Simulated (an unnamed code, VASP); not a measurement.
Li5BiS in VASP and in the unnamed code

```xyz
7
Lattice="0.0000 3.7883 3.7883 3.7883 0.0000 3.7883 3.7883 3.7883 0.0000" Properties=species:S:1:pos:R:3 pbc="T T T"
Li    3.0940    3.0940    3.0940
Li    4.4825    4.4825    3.0940
Li    4.4825    3.0940    4.4825
Li    3.0940    4.4825    4.4825
Li    5.6824    5.6824    5.6824
Bi    1.8941    1.8941    1.8941
S     0.0000    0.0000    0.0000
```

Alike in both runs: task single point; functional PBE; k mesh 4 × 4 × 4; occupations gaussian, width 0.1 eV; no spin polarisation.

```csv
,VASP,unnamed code
version,VASP 6.6.1,unnamed code
potentials or method,"VASP PAW PBE potentials, release 64 (Li_sv, Bi_d, S)","scalar-relativistic, plane waves, PAW"
plane-wave cutoff (eV),520,420
valence electrons in the cell,36,36
```

The unnamed code gave:

- gap on the k mesh at the Fermi level (eV): none
- rms of the force components (eV/Å): 0.315

Task: Estimate VASP's values.

Result: gap on the k mesh at the Fermi level (eV): none; rms of the force components (eV/Å): 0.296.

Atom by atom the forces differ by 0.019 eV/Å (rms over components). A gap of «none» marks a metal or a gap that the smearing closes.

Spin-orbit coupling is off throughout. Noted on VASP's run: the cutoff is under 1.25 times that of the potentials, so the pressure is a little rough.

Time and hardware:

|  | VASP | unnamed code |
| --- | --- | --- |
| wall time | not given | 2.9 s |
| run on | 1 core | 1 thread |
| processor | AMD EPYC 9R45 (Zen 5) | Arm Neoverse V1 |
| launch command | `mpirun -np 1 vasp_std > vasp.out` | `dft run input.yaml --threads 1 --pin off --max-ram 2048MiB --backend cpu --events-out ev --progress --plain --runs-dir out` |

Each time is that of a single run on a host shared with other jobs, which can slow it. A run may also have computed things that aren't shown. The unnamed code was a development build. These times show the scale of the cost.
